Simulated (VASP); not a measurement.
# GaN (Cm) in VASP: further runs

Runs on GaN. Level: r2SCAN. Tasks: single point.

Program: VASP 6.6.1. These are calculated values, not measurements. Logs are shortened: lines on timing, memory, paths and dates and some standing lists are left out, and cuts for length are marked.

### 1 The cell of the first run

Symmetry: Cm, No. 8, monoclinic system. Conventional cell: a = 5.520 Å, b = 3.187 Å, c = 15.781 Å, α = 90.00°, β = 98.38°, γ = 90.00°. Within 2.6 Å of Ga (site symmetry m) lie 5 N at 1.95 to 2.56 Å. Ga (site symmetry m) has 4 N at 1.95 Å within 2.6 Å. Ga (site symmetry m) has 4 N at 1.95 Å within 2.6 Å. Ga (site symmetry m) has 4 N at 1.95 Å within 2.6 Å. Within 2.6 Å of Ga (site symmetry m) lie 4 N at 1.95 Å. Within 2.6 Å of Ga (site symmetry m) lie 4 N at 1.95 Å. N (site symmetry m) has 4 Ga at 1.95 Å within 2.6 Å. Within 2.6 Å of N (site symmetry m) lie 4 Ga at 1.95 Å.

### 2 Single point, r2SCAN

Input file POSCAR:

```
GaN
1.0
    2.2535006075     -2.2535006075      0.0000000000
    2.2535006075      0.0000000000     -2.2535006075
   11.6429362387      7.6995355256      7.6995355256
Ga N
6 6
Direct
    0.6302298600      0.6302298600      0.0624666667
   -0.5225201400     -0.5225201400      0.8958000000
    0.1996798600      0.1996798600      0.2291333333
    0.3385798600      0.3385798600      0.5624666667
   -0.2308701400     -0.2308701400      0.3958000000
   -0.0919701400     -0.0919701400      0.7291333333
    0.4114923600      0.4114923600      0.4374666667
    0.8420423600      0.8420423600      0.2708000000
   -0.0190576400     -0.0190576400      0.6041333333
    0.1198423600      0.1198423600      0.9374666667
   -0.4496076400     -0.4496076400      0.7708000000
    0.2725923600      0.2725923600      0.1041333333
```

Input file INCAR.step1:

```
SYSTEM = GaN
PREC = Accurate
ENCUT = 520
ISMEAR = 0
SIGMA = 0.05
LREAL = .False.
LASPH = .True.
NELM = 60
NBANDS = 66
GGA = PE
ALGO = Normal
EDIFF = 1E-4
LWAVE = .True.
LCHARG = .False.
```

Input file INCAR.step2:

```
SYSTEM = GaN
PREC = Accurate
ENCUT = 520
EDIFF = 1E-7
ISMEAR = 0
SIGMA = 0.05
LREAL = .False.
LASPH = .True.
NELM = 60
ALGO = Normal
ISIF = 2
LWAVE = .False.
LCHARG = .False.
METAGGA = R2SCAN
LMIXTAU = .True.
NBANDS = 66
ISTART = 1
```

Input file KPOINTS:

```
Automatic mesh
0
Gamma
  10 10 2
  0 0 0
```

Potentials or basis: VASP PAW PBE potentials, release 64 (Ga_d, N).

The run is started by

```console
$ cat potpaw_PBE.64/Ga_d/POTCAR potpaw_PBE.64/N/POTCAR > POTCAR
$ cp INCAR.step1 INCAR
$ mpirun -np 1 vasp_std > vasp.out
$ cp INCAR.step2 INCAR
$ mpirun -np 1 vasp_std > vasp.out
```

OUTCAR:

```text
SYSTEM = GaN
   PREC = Accurate
   ENCUT = 520
   EDIFF = 1E-7
   ISMEAR = 0
   LREAL = .False.
   LASPH = .True.
   NELM = 60
   ISIF = 2
   METAGGA = R2SCAN
   ISTART = 1

 ion  position               nearest neighbor table
   1  0.630  0.630  0.062-  12 1.95  12 1.95  12 1.95
   2  0.477  0.477  0.896-  11 1.95  10 1.95  10 1.95  10 1.95
   3  0.200  0.200  0.229-  12 1.95   8 1.95   8 1.95   8 1.95
   4  0.339  0.339  0.562-   9 1.95   9 1.95   9 1.95   7 1.95
   5  0.769  0.769  0.396-   8 1.95   7 1.95   7 1.95   7 1.95
   6  0.908  0.908  0.729-   9 1.95  11 1.95  11 1.95  11 1.95
   7  0.411  0.411  0.437-   4 1.95   5 1.95   5 1.95   5 1.95
   8  0.842  0.842  0.271-   5 1.95   3 1.95   3 1.95   3 1.95
   9  0.981  0.981  0.604-   4 1.95   4 1.95   4 1.95   6 1.95
  10  0.120  0.120  0.937-   2 1.95   2 1.95   2 1.95
  11  0.550  0.550  0.771-   2 1.95   6 1.95   6 1.95   6 1.95
  12  0.273  0.273  0.104-   1 1.95   1 1.95   1 1.95   3 1.95

  LATTYP: Found a base centered monoclinic cell.
 ALAT       =     5.5199266234
 B/A-ratio  =     0.5773502692
 C/A-ratio  =     2.8589576579
 COS(beta)  =    -0.1457524209

  Lattice vectors:

 A1 = (   2.2535006075,  -2.2535006075,   0.0000000000)
 A2 = (   2.2535006075,   0.0000000000,  -2.2535006075)
 A3 = (   7.1359350237,   9.9530361331,   9.9530361331)

Analysis of symmetry for initial positions (statically):
=====================================================================
 Subroutine PRICEL returns:
 Original cell was already a primitive cell.

 Routine SETGRP: Setting up the symmetry group for a
 base centered monoclinic supercell.

 Subroutine GETGRP returns: Found  2 space group operations
 (whereof  2 operations were pure point group operations)
 out of a pool of  4 trial point group operations.

The static configuration has the point symmetry C_1h.

Analysis of symmetry for dynamics (positions and initial velocities):
=====================================================================
 Subroutine PRICEL returns:
 Original cell was already a primitive cell.

 Routine SETGRP: Setting up the symmetry group for a
 base centered monoclinic supercell.

 Subroutine GETGRP returns: Found  2 space group operations
 (whereof  2 operations were pure point group operations)
 out of a pool of  4 trial point group operations.

The dynamic configuration has the point symmetry C_1h.

 Subroutine INISYM returns: Found  2 space group operations
 (whereof  2 operations are pure point group operations),
 and found     1 'primitive' translations

----------------------------------------------------------------------------------------

                                     Primitive cell

  volume of cell :     137.3265

  direct lattice vectors                    reciprocal lattice vectors
     2.253500607 -2.253500607  0.000000000     0.126347869 -0.317406171  0.126347869
     2.253500607  0.000000000 -2.253500607     0.126347869  0.126347869 -0.317406171
    11.642936239  7.699535526  7.699535526     0.036979503  0.036979503  0.036979503

  length of vectors
     3.186931122  3.186931122 15.941256502     0.364244761  0.364244761  0.064050379

  position of ions in fractional coordinates (direct lattice)
     0.630229860  0.630229860  0.062466667
     0.477479860  0.477479860  0.895800000
     0.199679860  0.199679860  0.229133333
     0.338579860  0.338579860  0.562466667
     0.769129860  0.769129860  0.395800000
     0.908029860  0.908029860  0.729133333
     0.411492360  0.411492360  0.437466667
     0.842042360  0.842042360  0.270800000
     0.980942360  0.980942360  0.604133333
     0.119842360  0.119842360  0.937466667
     0.550392360  0.550392360  0.770800000
     0.272592360  0.272592360  0.104133333

  ion indices of the primitive-cell ions
   primitive index   ion index
                 1           1
                 2           2
                 3           3
                 4           4
                 5           5
                 6           6
                 7           7
                 8           8
                 9           9
                10          10
                11          11
                12          12

----------------------------------------------------------------------------------------

 KPOINTS: Automatic mesh

Automatic generation of k-mesh.
 Grid dimensions read from file:
 generate k-points for:   10   10    2

 Generating k-lattice:

  Cartesian coordinates                     Fractional coordinates (reciprocal lattice)
     0.012634787 -0.031740617  0.012634787     0.100000000  0.000000000  0.000000000
     0.012634787  0.012634787 -0.031740617     0.000000000  0.100000000  0.000000000
     0.018489752  0.018489752  0.018489752     0.000000000  0.000000000  0.500000000

  Length of vectors
     0.036424476  0.036424476  0.032025189

  Shift w.r.t. Gamma in fractional coordinates (k-lattice)
     0.000000000  0.000000000  0.000000000

 Subroutine IBZKPT returns following result:
 ===========================================

 Found     62 irreducible k-points:

 Following reciprocal coordinates:
            Coordinates               Weight
  0.000000  0.000000  0.000000      1.000000
  0.100000  0.000000  0.000000      4.000000
  0.200000  0.000000  0.000000      4.000000
  0.300000  0.000000  0.000000      4.000000
  0.400000  0.000000  0.000000      4.000000
  0.500000  0.000000  0.000000      2.000000
[... 16 lines left out ...]
  0.300000  0.300000  0.000000      2.000000
  0.400000  0.300000  0.000000      4.000000
 [... further k-points ...]
   k-points           NKPTS =     62   k-points in BZ     NKDIM =     62   number of bands    NBANDS=     66
   number of dos      NEDOS =    301   number of ions     NIONS =     12
   total plane-waves  NPLWV =  69120
   dimension x,y,z NGX =    24 NGY =   24 NGZ =  120
   dimension x,y,z NGXF=    48 NGYF=   48 NGZF=  240
   ions per type =               6   6
   NGX,Y,Z   is equivalent  to a cutoff of  12.52, 12.52, 12.51 a.u.
   NGXF,Y,Z  is equivalent  to a cutoff of  25.04, 25.04, 25.03 a.u.
 SYSTEM =  GaN
   PREC   = accura    normal or accurate (medium, high low for compatibility)
   ISTART =      1    job   : 0-new  1-cont  2-samecut
   ICHARG =      0    charge: 1-file 2-atom 10-const
   ISPIN  =      1    spin polarized calculation?
   LNONCOLLINEAR =      F non collinear calculations
   LSORBIT =      F    spin-orbit coupling
   LASPH  =      T    aspherical Exc in radial PAW
   ENCUT  =  520.0 eV  38.22 Ry    6.18 a.u.   5.93  5.93 29.64*2*pi/ulx,y,z
   NELM   =     60;   NELMIN=  2; NELMDL=  0     # of ELM steps
   EDIFF  = 0.1E-06   stopping-criterion for ELM
   LREAL  =      F    real-space projection
   EDIFFG = 0.1E-05   stopping-criterion for IOM
   NSW    =      0    number of steps for IOM
   IBRION =     -1    ionic relax: 0-MD 1-quasi-New 2-CG
   NFREE  =      0    steps in history (QN), initial steepest desc. (CG)
   ISIF   =      2    stress and relaxation
   ISYM   =      2    0-nonsym 1-usesym 2-fastsym
   POTIM  = 0.5000    time-step for ionic-motion
   TEBEG  =    0.0;   TEEND  =   0.0 temperature during run
   PSTRESS=    0.0 pullay stress
   NELECT =     108.0000    total number of electrons
   NUPDOWN=      -1.0000    fix difference up-down
   EMIN   =  10.00;   EMAX   =-10.00  energy-range for DOS
   EFERMI =   0.00;   METHOD = LEGACY
   ISMEAR =     0;   SIGMA  =   0.05  broadening in eV -4-tet -1-fermi 0-gaus
   EFERMI_NEDOS =   21; number of points for ismear=-14 and -15
   IALGO  =     38    algorithm
   IMIX   =      4    mixing-type and parameters
     AMIX     =   0.40;   BMIX     =  1.00
     AMIX_MAG =   1.60;   BMIX_MAG =  1.00
  volume/ion in A,a.u.               =      11.44        77.23
  Fermi-wavevector in a.u.,A,eV,Ry     =   1.511117  2.855596 31.068543  2.283473
  Thomas-Fermi vector in A             =   2.621216
   LORBIT       =      0    0 simple, 1 ext, 2 COOP (PROOUT), +10 PAW based schemes
   METAGGA = R2SCAN    functional components
   LHFCALC =     F    Hartree Fock is set to
   AEXX    =    0.0000 exact exchange contribution
   IVDW    =     0    specifies the selected vdW correction
   LEPSILON=     F    determine dielectric tensor
   LRPA    =     F    only Hartree local field effects (RPA)
 non-spin polarized calculation
 Gauss-broadening in eV      SIGMA  =   0.05
  energy-cutoff  :      520.00
  volume of cell :      137.33
 maximum number of plane-waves:      3726
   NGX = 11   NGY = 11   NGZ = 59

 number of electron     107.9999965 magnetization

 Free energy of the ion-electron system (eV)
  ---------------------------------------------------
  ext. energy  EPLUGINS =         0.00000000
  ---------------------------------------------------
  free energy    TOTEN  =      -130.15282200 eV

  energy without entropy =     -130.15282200  energy(sigma->0) =     -130.15282200

 E-fermi :   5.5066     XC(G=0): -12.6622

 val. band max:        5.2781792634   @ k =   0.0000   0.0000   0.0000
 cond. band min:       6.9496694700   @ k =   0.0000   0.0000   0.0000
 fundamental gap:      1.6714902065
 Fermi energy:         5.5066290494

 k-point     1 :       0.0000    0.0000    0.0000
  band No.  band energies     occupation
      1     -11.8582      2.00000
      2     -11.5063      2.00000
      3     -11.2960      2.00000
      4     -10.9815      2.00000
      5     -10.7373      2.00000
      6     -10.3347      2.00000
[... 58 lines left out ...]
     65      15.1804      0.00000
     66      15.2695      0.00000

 k-point     2 :       0.1000    0.0000    0.0000
  band No.  band energies     occupation
      1     -11.7676      2.00000
      2     -11.4297      2.00000
      3     -11.2172      2.00000
      4     -10.9332      2.00000
      5     -10.6904      2.00000
      6     -10.2969      2.00000
[... 1576 lines left out ...]
     65      13.9426      0.00000
     66      14.2818      0.00000

 [... further k-points ...]

------------------------ aborting loop because EDIFF is reached ----------------------------------------

  FORCE on cell =-STRESS in cart. coord.  units (eV):
  Direction    XX          YY          ZZ          XY          YZ          ZX
  --------------------------------------------------------------------------------------
  -------------------------------------------------------------------------------------
  Total        0.3408000     -2.1563126     -2.1563126      0.4323071      1.7064735      0.4324028
  in kB        3.9760871    -25.1575306    -25.1575306      5.0436931     19.9092930      5.0448103
  external PRESSURE =     -15.4463247 kB  Pullay stress =       0.0000000 kB

 VOLUME and BASIS-vectors are now :
 -----------------------------------------------------------------------------
  energy-cutoff  :      520.00
  volume of cell :      137.33
      direct lattice vectors                 reciprocal lattice vectors
     2.253500607 -2.253500607  0.000000000     0.126347869 -0.317406171  0.126347869
     2.253500607  0.000000000 -2.253500607     0.126347869  0.126347869 -0.317406171
    11.642936239  7.699535526  7.699535526     0.036979503  0.036979503  0.036979503

 POSITION                                       TOTAL-FORCE (eV/Angst)
 -----------------------------------------------------------------------------------
      3.56774     -0.93926     -0.93926        -0.485658     -0.152498     -0.152498
     12.58174      5.82124      5.82124        -0.434219     -0.030378     -0.030378
      3.56774      1.31424      1.31424         0.164387      0.103029      0.103029
      8.07474      3.56774      3.56774         0.098837      0.098472      0.098472
      8.07474      1.31424      1.31424         0.089694      0.093159      0.093159
     12.58174      3.56774      3.56774         0.105574      0.108384      0.108384
      6.94799      2.44099      2.44099        -0.097861     -0.100798     -0.100798
      6.94799      0.18749      0.18749        -0.085381     -0.086394     -0.086394
     11.45499      2.44099      2.44099        -0.097502     -0.102180     -0.102180
     11.45499      6.94799      6.94799         0.626199      0.356353      0.356353
     11.45499      4.69449      4.69449        -0.111039     -0.156592     -0.156592
      2.44099      0.18749      0.18749         0.226971     -0.130556     -0.130556
 -----------------------------------------------------------------------------------
    total drift:                               -0.076355     -0.068183     -0.068183

  FREE ENERGIE OF THE ION-ELECTRON SYSTEM (eV)
  ---------------------------------------------------
  free  energy   TOTEN  =      -130.1528219969 eV

  energy  without entropy=     -130.1528219969  energy(sigma->0) =     -130.15282200
```

Wall time 21 min (1 thread of Intel Xeon 6975P-C (Granite Rapids), shared host); peak memory 0.52 GiB.

Results:

```yaml
Free_energy: -130.1528 eV
Pressure: -1.5 GPa
Largest_force: 0.804 eV/Å
Band_gap_on_the_k_mesh: 1.67 eV, direct
```

Forces on the atoms (eV/Å):
```
Ga  -0.486 -0.152 -0.152
Ga  -0.434 -0.030 -0.030
Ga   0.164  0.103  0.103
Ga   0.099  0.098  0.098
Ga   0.090  0.093  0.093
Ga   0.106  0.108  0.108
N   -0.098 -0.101 -0.101
N   -0.085 -0.086 -0.086
N   -0.098 -0.102 -0.102
N    0.626  0.356  0.356
N   -0.111 -0.157 -0.157
N    0.227 -0.131 -0.131
```

Stress tensor (GPa, compression positive):
```
 0.40  0.50  0.50
 0.50 -2.52  1.99
 0.50  1.99 -2.52
```

Caveat: the PAW data sets were made with another functional, which shifts forces and pressure a little.

### 3 Single point, r2SCAN

Input file POSCAR:

```
GaN
1.0
    2.2535006075     -2.2535006075      0.0000000000
    2.2535006075      0.0000000000     -2.2535006075
   10.1407527338      8.4506272781      8.4506272781
Ga N
6 6
Direct
    0.6510500000      0.6510500000      0.0624666667
   -0.2239500000     -0.2239500000      0.8958000000
    0.2760500000      0.2760500000      0.2291333333
    0.5260500000      0.5260500000      0.5624666667
   -0.0989500000     -0.0989500000      0.3958000000
    0.1510500000      0.1510500000      0.7291333333
    0.5573000000      0.5573000000      0.4374666667
    0.9323000000      0.9323000000      0.2708000000
    0.1823000000      0.1823000000      0.6041333333
    0.4323000000      0.4323000000      0.9374666667
   -0.1927000000     -0.1927000000      0.7708000000
    0.3073000000      0.3073000000      0.1041333333
```

INCAR.step1 is that of step 2.

INCAR.step2 is that of step 2.

Input file KPOINTS:

```
regular mesh
0
Gamma
  10 10 2
  0 0 0
```

Potentials or basis: VASP PAW PBE potentials, release 64 (Ga_d, N).

The run is started by

```console
$ cat potpaw_PBE.64/Ga_d/POTCAR potpaw_PBE.64/N/POTCAR > POTCAR
$ cp INCAR.step1 INCAR
$ mpirun -np 1 vasp_std > vasp.out
$ cp INCAR.step2 INCAR
$ mpirun -np 1 vasp_std > vasp.out
```

OUTCAR:

```text
SYSTEM = GaN
   PREC = Accurate
   ENCUT = 520
   EDIFF = 1E-7
   ISMEAR = 0
   LREAL = .False.
   LASPH = .True.
   NELM = 60
   ISIF = 2
   METAGGA = R2SCAN
   ISTART = 1

 ion  position               nearest neighbor table
   1  0.651  0.651  0.062-  12 1.95  12 1.95  12 1.95   2 2.64
   2  0.776  0.776  0.896-  11 1.95  10 1.95  10 1.95  10 1.95   1 2.64
   3  0.276  0.276  0.229-  12 1.95   8 1.95   8 1.95   8 1.95
   4  0.526  0.526  0.562-   9 1.95   9 1.95   9 1.95   7 1.95
   5  0.901  0.901  0.396-   8 1.95   7 1.95   7 1.95   7 1.95
[... 1888 lines left out ...]

 VOLUME and BASIS-vectors are now :
 -----------------------------------------------------------------------------
  energy-cutoff  :      520.00
  volume of cell :      137.33
      direct lattice vectors                 reciprocal lattice vectors
     2.253500607 -2.253500607  0.000000000     0.138673138 -0.305080903  0.138673138
     2.253500607  0.000000000 -2.253500607     0.138673138  0.138673138 -0.305080903
    10.140752734  8.450627278  8.450627278     0.036979503  0.036979503  0.036979503

 POSITION                                       TOTAL-FORCE (eV/Angst)
 -----------------------------------------------------------------------------------
      3.56774     -0.93926     -0.93926        -0.738340      0.395858      0.395858
     12.58174      5.82124      5.82124        -0.276776     -0.615369     -0.615369
      3.56774      1.31424      1.31424         0.100687      0.206920      0.206920
      8.07474      3.56774      3.56774         0.078836      0.080758      0.080758
      8.07474      1.31424      1.31424         0.077227      0.084425      0.084425
      8.07474      5.82124      5.82124         0.081531      0.101911      0.101911
      6.94799      2.44099      2.44099        -0.083070     -0.081140     -0.081140
      6.94799      0.18749      0.18749        -0.079201     -0.043700     -0.043700
      6.94799      4.69449      4.69449        -0.078087     -0.086958     -0.086958
     11.45499      6.94799      6.94799         0.978173     -0.506767     -0.506767
     11.45499      4.69449      4.69449        -0.069748     -0.152831     -0.152831
      2.44099      0.18749      0.18749         0.008767      0.616893      0.616893
 -----------------------------------------------------------------------------------
    total drift:                               -0.078526     -0.068719     -0.068719

  FREE ENERGIE OF THE ION-ELECTRON SYSTEM (eV)
  ---------------------------------------------------
  free  energy   TOTEN  =      -129.6377638561 eV

  energy  without entropy=     -129.6377638561  energy(sigma->0) =     -129.63776386
```

OUTCAR.step1:

```text
SYSTEM = GaN
   PREC = Accurate
   ENCUT = 520
   ISMEAR = 0
   LREAL = .False.
   LASPH = .True.
   NELM = 60
[... 1918 lines left out ...]
     11.45499      6.94799      6.94799         0.928483     -0.412843     -0.412843
     11.45499      4.69449      4.69449        -0.073981     -0.155501     -0.155501
      2.44099      0.18749      0.18749         0.009798      0.568832      0.568832
 -----------------------------------------------------------------------------------
    total drift:                                0.001929     -0.002013     -0.002013

  FREE ENERGIE OF THE ION-ELECTRON SYSTEM (eV)
  ---------------------------------------------------
  free  energy   TOTEN  =       -71.2518672731 eV

  energy  without entropy=      -71.2518672731  energy(sigma->0) =      -71.25186727
```

It took 17 min on 1 thread of Intel Xeon 6975P-C (Granite Rapids), shared host; peak memory 0.52 GiB.

What came out:

- Free energy: -129.6378 eV
- Pressure: -0.3 GPa
- Largest force: 1.213 eV/Å
- Band gap on the k mesh: 1.29 eV, direct

Forces in eV/Å, atoms in the order of the input:
```
Ga  -0.738  0.396  0.396
Ga  -0.277 -0.615 -0.615
Ga   0.101  0.207  0.207
Ga   0.079  0.081  0.081
Ga   0.077  0.084  0.084
Ga   0.082  0.102  0.102
N   -0.083 -0.081 -0.081
N   -0.079 -0.044 -0.044
N   -0.078 -0.087 -0.087
N    0.978 -0.507 -0.507
N   -0.070 -0.153 -0.153
N    0.009  0.617  0.617
```

Caveat: the PAW data sets were made with another functional, which shifts forces and pressure a little. A k mesh can miss the band edges.

(Part 1 of 2 ends here.)
